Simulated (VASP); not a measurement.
System: NiSO, a slab with vacuum.

```xyz
3
Lattice="3.4144 0.0000 0.0000 -1.7072 2.9274 0.0000 0.0000 0.0000 29.0966" Properties=species:S:1:pos:R:3 pbc="T T T"
Ni    0.0000    1.9398    9.0055
O     1.7072    0.9897    9.8475
S     1.7072    0.9737    8.1470
```

This cell differs from its parent crystal: uniaxial y strain -1.0%.

Base run:

| Quantity | Value |
| --- | --- |
| Program | VASP 6.6.1 |
| Functional | PBE |
| Potentials or basis | VASP PAW PBE potentials, release 64 (Ni, O, S) |
| Cutoff | 520 eV |
| k mesh | 12 × 12 × 1 |
| Occupations | fermi-dirac, width 0.02 eV |
| Spin | no spin polarisation |

Its results: band gap on the k mesh 0.44 eV (least direct gap 0.81 eV); largest force 0.391 eV/Å.

**Question.** The run is repeated on the same cell with these changes: functional from PBE to r2SCAN; occupations from fermi-dirac, width 0.02 eV to gaussian, width 0.01 eV. What comes out?

**Answer.** Band gap on the k mesh 0.33 eV (least direct gap 0.79 eV); largest force 0.019 eV/Å.

Caveats: the run has no spin polarisation; the PAW data sets were made with another functional, which shifts forces and pressure a little (at least some runs).

A k mesh can miss the band edges.

Wall time of the runs with 3 atoms in the input: PBE single point, 12 min; r2SCAN single point, 40 min. They ran on one MPI rank of virtual AMD Turin. Launch command: `mpirun -np 1 vasp_std > vasp.out`. This isn't a like-for-like benchmark. The hosts were shared with other jobs, which can slow a run.
